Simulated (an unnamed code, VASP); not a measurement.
## One calculation of O, two programs

```
O
1.0
    10.00000    0.00000    0.00000
     0.00000   10.50000    0.00000
     0.00000    0.00000   11.00000
O
2
Cartesian
  5.0000 5.2500 4.8970
  5.0000 5.2500 6.1030
```

Alike in both runs: functional r2SCAN; k mesh 1 × 1 × 1; occupations gaussian, width 0.01 eV; collinear spin.

The unnamed code relaxed the structure, and its values are those at the end. VASP's run is a single point on that final structure, the one shown.

|  | VASP | unnamed code |
| --- | --- | --- |
| version | VASP 6.6.1 | unnamed code |
| potentials or method | VASP PAW PBE potentials, release 64 (O_h) | scalar-relativistic, plane waves, PAW |
| plane-wave cutoff (eV) | 1100 | 500 |
| valence electrons in the cell | 12 | 12 |

|  | VASP | unnamed code | unnamed code less VASP |
| --- | --- | --- | --- |
| gap on the k mesh at the Fermi level (eV) | 3.46 | 3.40 | -0.052 |
| rms of the force components (eV/Å) | 0.014 | 0.000 | -0.0136 |
| net moment per atom (μB) | 1.00 | 1.00 | 0.000 |
| size of the moment on the site where the two differ most (μB) | 0.65 | 0.58 | -0.068 |

VASP's potentials were made for PBE, not for r2SCAN. Site moments also hang on the region over which each program counts them. The unnamed code's warnings: stress scf threshold loose.

Run times:

- unnamed code: 74 s of wall time on 2 threads of an Intel Xeon Platinum 8559C (Emerald Rapids), started by `dft run input.yaml --threads 2 --pin off --max-ram 5120MiB --backend cpu --events-out ev --progress --plain --runs-dir out`.

Each time is that of a single run on a host shared with other jobs, which can slow it. The unnamed code's time covers its whole relaxation, of 4 steps. The unnamed code was a development build. These times show the scale of the cost.
